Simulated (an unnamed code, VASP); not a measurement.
## MoS2 in VASP and in the unnamed code

```
Mo S
1.0
     1.59046    0.91825    6.19073
    -1.59046    0.91825    6.19073
     0.00000   -1.83651    6.19073
Mo S
1 2
Direct
  0.00000 0.00000 0.00000
  0.41700 0.41700 0.41700
  0.25000 0.25000 0.25000
```

Change from the starting cell: volume scaled by 1.02.

Alike in both runs: task single point; functional PBE; k mesh 10 × 10 × 10; occupations fermi-dirac, width 0.05 eV; no spin polarisation.

|  | VASP | unnamed code |
| --- | --- | --- |
| version | VASP 6.6.1 | unnamed code |
| potentials or method | VASP PAW PBE potentials, release 64 (Mo_sv, S), cutoff 520 eV | all-electron LAPW, scalar-relativistic |

```tsv
	VASP	unnamed code	unnamed code less VASP
gap on the k mesh at the Fermi level (eV)	0.98	0.97	-0.012
least direct gap on the mesh (eV)	1.91	1.91	-0.003
pressure (GPa)	2.1	2.3	+0.15
traceless stress, the component that is largest in VASP (GPa)	1.33	1.37	+0.037
rms of the force components (eV/Å)	0.072	0.078	+0.0061
```

Atom by atom the forces differ by 0.007 eV/Å (rms over components). The unnamed code ran all-electron here, and VASP with PAW potentials.

Time and hardware:

- unnamed code: 59 s of wall time on 2 threads of an Arm Neoverse V1, started by `dft run input.yaml --threads 2 --pin off --max-ram 6144MiB --backend cpu --events-out ev --progress --plain --runs-dir out`.

Each run was timed once on a host shared with other jobs, which can slow it. A time includes anything else that the run computed. The unnamed code was a development build. These times show the scale of the cost.
